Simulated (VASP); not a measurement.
Here is a VASP 6.6.1 calculation.

INCAR

```
PREC = Accurate ; ENCUT = 520
EDIFF = 1E-6 ; ISMEAR = 0
SIGMA = 0.05 ; LREAL = False
LASPH = True ; NELM = 150
ALGO = Normal ; ISIF = 2
LWAVE = False ; LCHARG = True
ISPIN = 2 ; MAGMOM = 7 0
LORBIT = 11 ; LMAXMIX = 6
GGA = PS ; IVDW = 12
LELF = True ; LVHAR = True
NBANDS = 26
```

KPOINTS

```
Automatic mesh
0
Gamma
  8 8 8
  0.5 0.5 0.5
```

The input POSCAR:

```
GdCd
1.0
    3.7152589112      0.0000000000      0.0000000000
    0.0000000000      3.7152589112      0.0000000000
    0.0000000000      0.0000000000      3.7152589112
Gd Cd
1 1
Direct
    0.0000000000      0.0000000000      0.0000000000
    0.5000000000      0.5000000000      0.5000000000
```

Potentials or basis: VASP PAW PBE potentials, release 64 (Gd, Cd).

Run with:

```sh
$ cat potpaw_PBE.64/Gd/POTCAR potpaw_PBE.64/Cd/POTCAR > POTCAR
$ mpirun -np 1 vasp_std > vasp.out
```

(1) Predict the dispersion energy per atom.

(2) Predict the site moments.

(3) What does it give for the pressure?

(4) Estimate the net moment.

Answers

(1) -0.487 eV.

(2) Gd +6.93; Cd +0.01 μB.

(3) 1.7 GPa.

(4) 7.57 μB per cell.

Caveat: three body term missing; the PAW data sets were made with another functional, which shifts forces and pressure a little.

Run time: the PBEsol+D3(BJ) single point behind this (2 atoms in its input) took 72 s of wall time on one MPI rank of Intel Xeon Platinum 8488C (Sapphire Rapids). The host was shared, so the time is rough.
